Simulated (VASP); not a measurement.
# GaSi7O15 (a cell with a defect) in VASP: a series of runs

GaSi7O15 (a cell with a defect) is run at these levels: PBE; tasks: single point.

All numbers are computed with VASP 6.6.1; they aren't measurements. Logs are shortened: lines on timing, memory, paths and dates and some standing lists are left out, and cuts for length are marked.

## (1) The cell of the first run

The cell holds a defect, 23 atoms: a = 8.726 Å, b = 8.726 Å, c = 7.186 Å, α = 65.69°, β = 65.69°, γ = 48.63°.

## (2) Single point, PBE, collinear spin

INCAR reads:

```
SYSTEM = GaSi7O15
PREC     = Accurate       ! precision mode
ENCUT    = 520            ! plane-wave cutoff, eV
EDIFF    = 1E-6           ! SCF threshold, eV
ISMEAR   = -1             ! smearing method
SIGMA    = 0.01           ! smearing width, eV
LREAL    = .FALSE.        ! projectors in reciprocal space
LASPH    = .TRUE.         ! aspherical terms in the spheres
NELM     = 200            ! most SCF steps
ALGO     = Normal         ! electronic algorithm
ISIF     = 2              ! what is computed and relaxed
LWAVE    = .FALSE.        ! write WAVECAR
LCHARG   = .FALSE.        ! write CHGCAR
ISPIN    = 2              ! spin polarisation
MAGMOM   = 0.043 0.043 0.043 0.043 0.043 0.043 0.043 0.043 0.043 0.043 0.043 0.043 0.043 0.043 0.043 0.043 0.043 0.043 0.043 0.043 0.043 0.043 0.043 ! initial moments
LORBIT   = 11             ! projections on sites
NUPDOWN  = 1.0            ! fixed moment
GGA      = PE             ! functional
NBANDS   = 86             ! bands
GGA_COMPAT= .FALSE.
```

KPOINTS reads:

```
Automatic mesh
0
G
  1 1 1
  0 0 0
```

POSCAR reads:

```
GaSi7O15
1.0
    0.0000000000      5.0813926900      7.0944098900
    5.0813926900      0.0000000000      7.0944098900
    5.0813926900      5.0813926900      0.0000000000
Si Ga O
7 1 15
Direct
    0.2364837111      0.2802484846      0.4904036257
    0.7341048690      0.7639150036      1.0095161303
    0.1473500028      0.6118275868      0.0862393048
    0.6153053992      0.1334404560      0.6234195693
    0.3503794031      0.9072409118      0.3914670217
    0.8877900317      0.3812649200      0.8792635199
    0.0165664370     -0.0032397472      0.2345324403
    0.5263609620      0.4983275057      0.7408052250
    0.0406872094      0.4111338792      0.6640190037
    0.5354693843      0.8791661042      0.1874552594
    1.0595723160      0.8366966068      0.1212325078
    0.4465618094      0.1315769032      0.5849144649
    0.9503162359      0.6300994962      1.0879415080
    0.2064736714      0.8686842513      0.3539034090
    0.7594559351      0.3288796869      0.8391213636
    0.0201776852      0.1858665133      0.0560854622
    0.4572028271      0.7487152313      0.5909293140
    0.2044579861      0.1433479679      0.4317587358
    0.7298899684      0.6015074482      0.9594831077
    0.3705091980      0.4098972186      0.8259568834
    0.7922601808      0.1030400765      0.4052628943
    0.2633899419      0.4366570074      0.2778744649
    0.7318819048      0.9412817810      0.8060984240
```

Potentials or basis: VASP PAW PBE potentials, release 64 (Si, Ga_d, O).

Run with:

```sh
> cat potpaw_PBE.64/Si/POTCAR potpaw_PBE.64/Ga_d/POTCAR potpaw_PBE.64/O/POTCAR > POTCAR
> mpirun -np 1 vasp_gam > vasp.out
```

OUTCAR:

```text
SYSTEM = GaSi7O15
   PREC = Accurate
   ENCUT = 520
   EDIFF = 1E-6
   ISMEAR = -1
   LREAL = .FALSE.
   LASPH = .TRUE.
   NELM = 200
   ISIF = 2
   ISPIN = 2
   LORBIT = 11
   NUPDOWN = 1.0
   GGA = PE

 ion  position               nearest neighbor table
   1  0.236  0.280  0.490-   9 1.62  18 1.62  12 1.63  22 1.63   5 3.02   6 3.05   3 3.06   4 3.08

   2  0.734  0.764  0.010-  10 1.61  19 1.62  23 1.63  13 1.63   6 3.07   4 3.12   3 3.13
   3  0.147  0.612  0.086-  13 1.61  22 1.62  11 1.66  20 2.36   8 3.00   1 3.06   2 3.13
   4  0.615  0.133  0.623-  23 1.61  12 1.62  21 1.65  20 2.45   1 3.08   2 3.12
   5  0.350  0.907  0.391-  17 1.61  10 1.63  18 1.63  14 1.64   1 3.02   7 3.06
   6  0.888  0.381  0.879-  15 1.61   9 1.63  16 1.64  19 1.64   1 3.05   7 3.06   2 3.07
   7  0.017  0.997  0.235-  16 1.63  14 1.63  11 1.66  21 1.66   5 3.06   6 3.06
   8  0.526  0.498  0.741-  20 1.77  17 1.78  15 1.78   3 3.00
   9  0.041  0.411  0.664-   1 1.62   6 1.63
  10  0.535  0.879  0.187-   2 1.61   5 1.63
  11  0.060  0.837  0.121-   7 1.66   3 1.66
  12  0.447  0.132  0.585-   4 1.62   1 1.63
  13  0.950  0.630  0.088-   3 1.61   2 1.63
  14  0.206  0.869  0.354-   7 1.63   5 1.64
  15  0.759  0.329  0.839-   6 1.61   8 1.78
  16  0.020  0.186  0.056-   7 1.63   6 1.64
  17  0.457  0.749  0.591-   5 1.61   8 1.78
  18  0.204  0.143  0.432-   1 1.62   5 1.63
  19  0.730  0.602  0.959-   2 1.62   6 1.64
  20  0.371  0.410  0.826-   8 1.77   3 2.36   4 2.45
  21  0.792  0.103  0.405-   4 1.65   7 1.66
  22  0.263  0.437  0.278-   3 1.62   1 1.63
  23  0.732  0.941  0.806-   4 1.61   2 1.63

  LATTYP: Found a body centered tetragonal cell.
 ALAT       =     7.1861744579
 C/A-ratio  =     1.9744608015

  Lattice vectors:

 A1 = (  -5.0813926900,   0.0000000000,   7.0944098900)
 A2 = (   5.0813926900,   0.0000000000,   7.0944098900)
 A3 = (   0.0000000000,   5.0813926900,  -7.0944098900)

Analysis of symmetry for initial positions (statically):
=====================================================================
 Subroutine PRICEL returns:
 Original cell was already a primitive cell.

 Routine SETGRP: Setting up the symmetry group for a
 body centered tetragonal supercell.

 Subroutine GETGRP returns: Found  1 space group operations
 (whereof  1 operations were pure point group operations)
 out of a pool of 16 trial point group operations.

The static configuration has the point symmetry C_1 .

Analysis of symmetry for dynamics (positions and initial velocities):
=====================================================================
 Subroutine PRICEL returns:
 Original cell was already a primitive cell.

 Routine SETGRP: Setting up the symmetry group for a
 body centered tetragonal supercell.

 Subroutine GETGRP returns: Found  1 space group operations
 (whereof  1 operations were pure point group operations)
 out of a pool of 16 trial point group operations.

The dynamic configuration has the point symmetry C_1 .

Analysis of structural, dynamic, and magnetic symmetry:
=====================================================================
 Subroutine PRICEL returns:
 Original cell was already a primitive cell.

 Routine SETGRP: Setting up the symmetry group for a
 body centered tetragonal supercell.

 Subroutine GETGRP returns: Found  1 space group operations
 (whereof  1 operations were pure point group operations)
 out of a pool of 16 trial point group operations.

The overall configuration has the point symmetry C_1 .

 Subroutine INISYM returns: Found  1 space group operations
 (whereof  1 operations are pure point group operations),
 and found     1 'primitive' translations

----------------------------------------------------------------------------------------

                                     Primitive cell

  volume of cell :     366.3632

  direct lattice vectors                    reciprocal lattice vectors
     0.000000000  5.081392690  7.094409890    -0.098398221  0.098398221  0.070478025
     5.081392690  0.000000000  7.094409890     0.098398221 -0.098398221  0.070478025
     5.081392690  5.081392690  0.000000000     0.098398221  0.098398221 -0.070478025

  length of vectors
     8.726465685  8.726465685  7.186174458     0.155985806  0.155985806  0.155985806

  position of ions in fractional coordinates (direct lattice)
     0.236483711  0.280248485  0.490403626
     0.734104869  0.763915004  0.009516130
     0.147350003  0.611827587  0.086239305
     0.615305399  0.133440456  0.623419569
     0.350379403  0.907240912  0.391467022
     0.887790032  0.381264920  0.879263520
[... 15 lines left out ...]
     0.263389942  0.436657007  0.277874465
     0.731881905  0.941281781  0.806098424

  ion indices of the primitive-cell ions
   primitive index   ion index
                 1           1
                 2           2
                 3           3
                 4           4
                 5           5
                 6           6
[... 15 lines left out ...]
                22          22
                23          23

----------------------------------------------------------------------------------------

 KPOINTS: Automatic mesh

Automatic generation of k-mesh.
 Grid dimensions read from file:
 generate k-points for:    1    1    1

 Generating k-lattice:

  Cartesian coordinates                     Fractional coordinates (reciprocal lattice)
    -0.098398221  0.098398221  0.070478025     1.000000000  0.000000000  0.000000000
     0.098398221 -0.098398221  0.070478025     0.000000000  1.000000000  0.000000000
     0.098398221  0.098398221 -0.070478025    -0.000000000 -0.000000000  1.000000000

  Length of vectors
     0.155985806  0.155985806  0.155985806

  Shift w.r.t. Gamma in fractional coordinates (k-lattice)
     0.000000000  0.000000000  0.000000000

 Subroutine IBZKPT returns following result:
 ===========================================

 Found      1 irreducible k-points:

 Following reciprocal coordinates:
            Coordinates               Weight
  0.000000  0.000000  0.000000      1.000000
   k-points           NKPTS =      1   k-points in BZ     NKDIM =      1   number of bands    NBANDS=     86
   number of dos      NEDOS =    301   number of ions     NIONS =     23
   total plane-waves  NPLWV = 264600
   dimension x,y,z NGX =    70 NGY =   70 NGZ =   54
   dimension x,y,z NGXF=   140 NGYF=  140 NGZF=  108
   ions per type =               7   1  15
   NGX,Y,Z   is equivalent  to a cutoff of  13.34, 13.34, 12.49 a.u.
   NGXF,Y,Z  is equivalent  to a cutoff of  26.67, 26.67, 24.98 a.u.
 SYSTEM =  GaSi7O15
   PREC   = accura    normal or accurate (medium, high low for compatibility)
   ISTART =      0    job   : 0-new  1-cont  2-samecut
   ICHARG =      2    charge: 1-file 2-atom 10-const
   ISPIN  =      2    spin polarized calculation?
   LNONCOLLINEAR =      F non collinear calculations
   LSORBIT =      F    spin-orbit coupling
   LASPH  =      T    aspherical Exc in radial PAW
   ENCUT  =  520.0 eV  38.22 Ry    6.18 a.u.  16.23 16.23 13.36*2*pi/ulx,y,z
   NELM   =    200;   NELMIN=  2; NELMDL= -5     # of ELM steps
   EDIFF  = 0.1E-05   stopping-criterion for ELM
   LREAL  =      F    real-space projection
[... 7 lines left out ...]
   TEBEG  =    0.0;   TEEND  =   0.0 temperature during run
   PSTRESS=    0.0 pullay stress
   NELECT =     131.0000    total number of electrons
   NUPDOWN=       1.0000    fix difference up-down
   EMIN   =  10.00;   EMAX   =-10.00  energy-range for DOS
   EFERMI =   0.00;   METHOD = LEGACY
   ISMEAR =    -1;   SIGMA  =   0.01  broadening in eV -4-tet -1-fermi 0-gaus
   EFERMI_NEDOS =   21; number of points for ismear=-14 and -15
   IALGO  =     38    algorithm
   IMIX   =      4    mixing-type and parameters
     AMIX     =   0.40;   BMIX     =  1.00
     AMIX_MAG =   1.60;   BMIX_MAG =  1.00
  volume/ion in A,a.u.               =      15.93       107.49
  Fermi-wavevector in a.u.,A,eV,Ry     =   1.161969  2.195804 18.370215  1.350173
  Thomas-Fermi vector in A             =   2.298536
   LORBIT       =     11    0 simple, 1 ext, 2 COOP (PROOUT), +10 PAW based schemes
   GGA     = PE    functional components
   LHFCALC =     F    Hartree Fock is set to
   AEXX    =    0.0000 exact exchange contribution
   IVDW    =     0    specifies the selected vdW correction
   LEPSILON=     F    determine dielectric tensor
   LRPA    =     F    only Hartree local field effects (RPA)
 spin polarized calculation
  energy-cutoff  :      520.00
  volume of cell :      366.36
 maximum number of plane-waves:      4932
 NGX is ok and might be reduce to    70
   NGX = 33   NGY = 33   NGZ = 27

 number of electron     131.0000002 magnetization       1.0000017

 Free energy of the ion-electron system (eV)
  ---------------------------------------------------
  ext. energy  EPLUGINS =         0.00000000
  ---------------------------------------------------
  free energy    TOTEN  =      -170.74167828 eV

  energy without entropy =     -170.74167828  energy(sigma->0) =     -170.74167828

 E-fermi :   0.2417     XC(G=0):  -8.1101

 val. band max:        1.4622061947   @ k =   0.0000   0.0000   0.0000
 cond. band min:       2.3897655495   @ k =   0.0000   0.0000   0.0000
 fundamental gap:      0.9275593549
 Fermi energy:         1.7660419457

 spin component 1

 k-point     1 :       0.0000    0.0000    0.0000
  band No.  band energies     occupation
      1     -19.7172      1.00000
      2     -19.0645      1.00000
      3     -18.9248      1.00000
      4     -18.8630      1.00000
      5     -18.7782      1.00000
      6     -18.7735      1.00000
[... 69 lines left out ...]
     76       8.7307      0.00000
     77       8.7957      0.00000
 Fermi energy:         0.2416899523

 spin component 2

 k-point     1 :       0.0000    0.0000    0.0000
  band No.  band energies     occupation
      1     -19.6873      1.00000
      2     -19.0327      1.00000
      3     -18.9006      1.00000
      4     -18.8095      1.00000
      5     -18.7682      1.00000
      6     -18.7530      1.00000
[... 69 lines left out ...]
     76       8.7494      0.00000
     77       8.8490      0.00000
 [bands above 77 left out]

------------------------ aborting loop because EDIFF is reached ----------------------------------------

  FORCE on cell =-STRESS in cart. coord.  units (eV):
  Direction    XX          YY          ZZ          XY          YZ          ZX
  --------------------------------------------------------------------------------------
  -------------------------------------------------------------------------------------
  Total      -11.1362331      4.8146274      4.5073080     -1.0070777      0.4608259     -1.0961886
  in kB      -48.7009134     21.0553021     19.7113347     -4.4041467      2.0152813     -4.7938461
  external PRESSURE =      -2.6447589 kB  Pullay stress =       0.0000000 kB

 VOLUME and BASIS-vectors are now :
 -----------------------------------------------------------------------------
  energy-cutoff  :      520.00
  volume of cell :      366.36
      direct lattice vectors                 reciprocal lattice vectors
     0.000000000  5.081392690  7.094409890    -0.098398221  0.098398221  0.070478025
     5.081392690  0.000000000  7.094409890     0.098398221 -0.098398221  0.070478025
     5.081392690  5.081392690  0.000000000     0.098398221  0.098398221 -0.070478025

 POSITION                                       TOTAL-FORCE (eV/Angst)
 -----------------------------------------------------------------------------------
      3.91599      3.69360      3.66591        -0.025600      0.003371      0.000274
      3.93011      3.77863     10.62757         0.032539      0.057516     -0.009088
      3.54715      1.18696      5.38592        -0.043642     -0.040060     -0.002886
      3.84590      6.29445      5.31191        -0.044376      0.000370      0.035505
      6.59924      3.76961      8.92207        -0.011734      0.036490     -0.015422
      6.40524      8.97909      9.00320         0.011510      0.018284      0.025233
[... 15 lines left out ...]
      3.63082      2.75038      4.96642        -0.014779      0.045427      0.001076
      8.87913      7.81508     11.87011        -0.069955      0.061742     -0.003995
 -----------------------------------------------------------------------------------
    total drift:                                0.000574     -0.000785     -0.000539

  FREE ENERGIE OF THE ION-ELECTRON SYSTEM (eV)
  ---------------------------------------------------
  free  energy   TOTEN  =      -170.7416782834 eV

  energy  without entropy=     -170.7416782834  energy(sigma->0) =     -170.74167828

 total charge

# of ion       s       p       d       tot
------------------------------------------
    1        0.646   0.985   0.000   1.630
    2        0.640   0.982   0.000   1.622
    3        0.662   0.878   0.000   1.540
    4        0.665   0.885   0.000   1.549
    5        0.645   0.984   0.000   1.630
    6        0.648   0.985   0.000   1.633
[... 15 lines left out ...]
   22        1.554   3.673   0.000   5.227
   23        1.551   3.682   0.000   5.233
--------------------------------------------------
tot         28.634  62.031  10.261 100.926

 magnetization (x)

# of ion       s       p       d       tot
------------------------------------------
    1        0.003   0.001   0.000   0.004
    2        0.004   0.000   0.000   0.004
    3        0.064   0.071   0.000   0.135
    4        0.066   0.078   0.000   0.143
    5        0.001  -0.000   0.000   0.001
    6        0.001   0.000   0.000   0.001
[... 15 lines left out ...]
   22        0.007   0.015   0.000   0.022
   23        0.006   0.020   0.000   0.026
--------------------------------------------------
tot          0.224   0.242   0.016   0.483
```

It took 76 s on 1 thread of AMD EPYC 9R45 (Zen 5), shared host; peak memory 0.73 GiB.

Results:

```yaml
Free_energy: -170.7417 eV
Pressure: -0.3 GPa
Largest_force: 0.220 eV/Å
Net_moment: 1.00 μB per cell
Site_moments: Si +0.00, +0.14, +0.02 (each value once); Ga +0.02; O +0.00, +0.01, +0.04, +0.03, -0.01, +0.02 (each value once) μB
Valence_electrons_inside_the_program's_atomic_spheres: Si 1.63, 1.62, 1.54, 1.55, 1.57 (each value once); Ga 11.90; O 5.23, 5.25, 5.18, 5.22, 5.14, 4.89, 5.19 (each value once)
```

Forces on the atoms (eV/Å):
```
Si  -0.026  0.003  0.000
Si   0.033  0.058 -0.009
Si  -0.044 -0.040 -0.003
Si  -0.044  0.000  0.036
Si  -0.012  0.036 -0.015
Si   0.012  0.018  0.025
Si   0.009  0.003 -0.005
Ga  -0.016  0.002  0.059
O    0.009 -0.025  0.006
O    0.049 -0.150  0.046
O   -0.027  0.009  0.001
O    0.045 -0.057 -0.011
O    0.000  0.000 -0.027
O    0.015  0.026 -0.011
O    0.000 -0.026 -0.015
O   -0.010 -0.008  0.032
O   -0.052  0.060 -0.029
O    0.000  0.021  0.002
O    0.004  0.021 -0.026
O    0.207 -0.032 -0.068
O   -0.066 -0.027  0.013
O   -0.015  0.045  0.001
O   -0.070  0.062 -0.004
```

Stress tensor (GPa, compression positive):
```
-4.87 -0.44 -0.48
-0.44  2.11  0.20
-0.48  0.20  1.97
```

Caveat: the k points lie up to 0.98 Å⁻¹ apart, too coarse for converged energies, forces and pressures; the total moment is fixed, so each spin has its own Fermi level and the state may be an excited one.

## (3) Single point, PBE, collinear spin

INCAR reads:

```
PREC = Accurate
ENCUT = 520
EDIFF = 1E-6
ISMEAR = -1
SIGMA = 0.01
LREAL = F
LASPH = T
NELM = 200
ALGO = Normal
ISIF = 2
LWAVE = F
LCHARG = F
ISPIN = 2
MAGMOM = 0.043 0.043 0.043 0.043 0.043 0.043 0.043 0.043 0.043 0.043 0.043 0.043 0.043 0.043 0.043 0.043 0.043 0.043 0.043 0.043 0.043 0.043 0.043
LORBIT = 11
NUPDOWN = 1.0
GGA = PE
NBANDS = 86
GGA_COMPAT = F
```

KPOINTS reads:

```
Automatic mesh
0
Gamma
  1 1 1
```

POSCAR reads:

```
GaSi7O15
1.0
    0.0000000000      5.0813926900      7.0944098900
    5.0813926900      0.0000000000      7.0944098900
    5.0813926900      5.0813926900      0.0000000000
Si Ga O
7 1 15
Direct
    0.2374926675      0.2879156550      0.5479518441
    0.7299826461      0.7814982475      1.0335897732
   -0.0132705725      0.7164801526      0.2685507839
    0.6904461810      0.0234014933      0.5692812974
    0.3425740716      0.9322586685      0.3948298703
    0.8484291522      0.4254549538      0.8836015207
    0.0083457544      0.0449890551      0.2332220745
    0.5403237257      0.4746511787      0.6805394074
    0.0747550422      0.3778081801      0.7565607521
    0.5595638030      0.8801060439      0.2341274636
    1.1055869074      0.8236701009      0.1907039722
    0.7799857168     -0.1560096471      0.4518047355
    0.9395550953      0.7148720075      1.0725952390
    0.1858659157      1.0511416911      0.2376536057
    0.7173466349      0.4900638661      0.7275192607
   -0.1150137482      0.2164957617      0.0489806702
    0.3511702113      0.7321675319      0.5497493356
    0.2658415909      0.0921876236      0.5282218177
    0.7311765294      0.5995075086      1.0203826479
    0.4540773619      0.2326252780      0.5537847170
    0.8405774505      0.0993115752      0.4555768524
    0.1519371631      0.4714798749      0.3489869251
    0.6861109279      0.9473564330      0.8152953726
```

Potentials or basis: VASP PAW PBE potentials, release 64 (Si, Ga_d, O).

Run with:

```sh
> cat potpaw_PBE.64/Si/POTCAR potpaw_PBE.64/Ga_d/POTCAR potpaw_PBE.64/O/POTCAR > POTCAR
> mpirun -np 1 vasp_gam > vasp.out
```

Run time: 68 s. Hardware: 1 thread of AMD EPYC 9R45 (Zen 5), shared host; peak memory 0.73 GiB.

Results (log left out):

| Item | Value |
| --- | --- |
| Free energy | -173.9403 eV |
| Pressure | 3.6 GPa |
| Largest force | 0.636 eV/Å |
| Net moment | 1.00 μB per cell |
| Site moments | Si +0.00, +0.01 (each value once); Ga +0.40; O +0.00, +0.01, +0.10, +0.07 (each value once) μB |
| Valence electrons inside the program's atomic spheres | Si 1.65, 1.62, 1.64, 1.66, 1.68 (each value once); Ga 11.58; O 5.24, 5.26, 5.23, 5.19, 5.25, 5.14, 5.13, 5.22 (each value once) |

Forces on the atoms (eV/Å):
```
Si   0.086 -0.044  0.019
Si   0.122 -0.043 -0.045
Si   0.348  0.004 -0.161
Si  -0.069 -0.010 -0.077
Si   0.048  0.011  0.158
Si   0.098  0.040 -0.132
Si   0.095 -0.016  0.091
Ga   0.130 -0.033 -0.150
O    0.081  0.156  0.029
O   -0.004 -0.118 -0.030
O    0.001  0.191  0.077
O   -0.504  0.172  0.065
O    0.086 -0.016  0.119
O    0.093 -0.150  0.262
O    0.039 -0.272  0.229
O   -0.022 -0.241 -0.175
O   -0.113 -0.082 -0.240
O    0.101  0.240 -0.081
O   -0.048  0.206  0.145
O   -0.580 -0.184 -0.184
O    0.014  0.142  0.085
O    0.011  0.015 -0.031
O   -0.014  0.031  0.028
```

Stress tensor (GPa, compression positive):
```
-0.43 -0.98 -0.76
-0.98  6.07 -0.45
-0.76 -0.45  5.20
```

Caveat: the k points lie up to 0.98 Å⁻¹ apart, too coarse for converged energies, forces and pressures; the total moment is fixed, so each spin has its own Fermi level and the state may be an excited one.

(Part 1 of 2 ends here.)
